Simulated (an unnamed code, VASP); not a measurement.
**Ni2Cl: VASP beside the unnamed code**

The input INCAR:

```
ALGO = Fast
EDIFF = 1E-6
ENCUT = 520
GGA = PE
ISIF = 2
ISMEAR = 0
ISPIN = 2
LASPH = T
LCHARG = F
LMAXMIX = 4
LORBIT = 11
LREAL = F
LWAVE = F
MAGMOM = 2 2 2 2 0 0
NBANDS = 40
NELM = 150
PREC = Accurate
SIGMA = 0.1
```

KPOINTS

```
k-points
0
Gamma
  4 4 4
```

POSCAR

```
Ni2Cl
1.0
    0.0000000000      3.6782337900      3.6782337900
    3.6782337900      0.0000000000      3.6782337900
    3.6782337900      3.6782337900      0.0000000000
Ni Cl
4 2
Direct
    0.1250000000      0.1250000000      0.1250000000
    0.6250000000      0.1250000000      0.1250000000
    0.1250000000      0.1250000000      0.6250000000
    0.1250000000      0.6250000000      0.1250000000
    0.5000000000      0.5000000000      0.5000000000
    0.7500000000      0.7500000000      0.7500000000
```

Input for the unnamed code:

```yaml
crystal:
  lattice:
    - [0.0, 3.67823379, 3.67823379]
    - [3.67823379, 0.0, 3.67823379]
    - [3.67823379, 3.67823379, 0.0]
  atoms:
    - { symbol: Ni, position: [0.125, 0.125, 0.125], spin: 2.0 }
    - { symbol: Ni, position: [0.625, 0.125, 0.125], spin: 2.0 }
    - { symbol: Ni, position: [0.125, 0.125, 0.625], spin: 2.0 }
    - { symbol: Ni, position: [0.125, 0.625, 0.125], spin: 2.0 }
    - { symbol: Cl, position: [0.5, 0.5, 0.5] }
    - { symbol: Cl, position: [0.75, 0.75, 0.75] }
basis:
  ecutwfc: 420
kpoints:
  mp_grid: { grid: [4, 4, 4] }
hamiltonian:
  xc: pbe
scf:
  occupations: { method: gaussian, width: 0.1 }
  lower_state_search: "off"
output:
  forces: true
  stress: true
  eigenvalues: true
  populations: true
magnetization:
  spin_polarized: true
```

Change from the starting cell: species swapped into the TmNi2 type (Fd-3m, No. 227).

Alike in both runs: task single point; functional PBE; k mesh 4 × 4 × 4; occupations gaussian, width 0.1 eV; collinear spin.

```csv
,VASP,unnamed code
version,VASP 6.6.1,unnamed code
potentials or method,"VASP PAW PBE potentials, release 64 (Ni, Cl)","scalar-relativistic, plane waves, PAW"
plane-wave cutoff (eV),520,420
valence electrons in the cell,54,86
```

|  | VASP | unnamed code | unnamed code less VASP |
| --- | --- | --- | --- |
| gap on the k mesh at the Fermi level (eV) | none | none | - |
| pressure (GPa) | -7.9 | -7.8 | +0.09 |
| net moment per atom (μB) | 0.65 | 0.71 | +0.055 |
| size of the moment on the site where the two differ most (μB) | 0.93 | 1.00 | +0.070 |

Site moments also hang on the region over which each program counts them. A gap of «none» marks a metal or a gap that the smearing closes. The functional is the same, so the differences come from potentials, cutoffs and numerics. VASP's potentials hold 54 valence electrons a cell and the unnamed code's 86, so a difference there can come from the potentials and not from the codes.

The k mesh is coarse, so the values compare programs but aren't converged.

Time and hardware:

- unnamed code: 10 s of wall time on 1 thread of an Arm Neoverse V2, started by `dft run input.yaml --threads 1 --pin off --max-ram 2560MiB --backend cpu --events-out ev --progress --plain --runs-dir out`.

Each run was timed once on a shared host, so it is rough. A time includes anything else that the run computed. The unnamed code was a development build. These times show the scale of the cost.
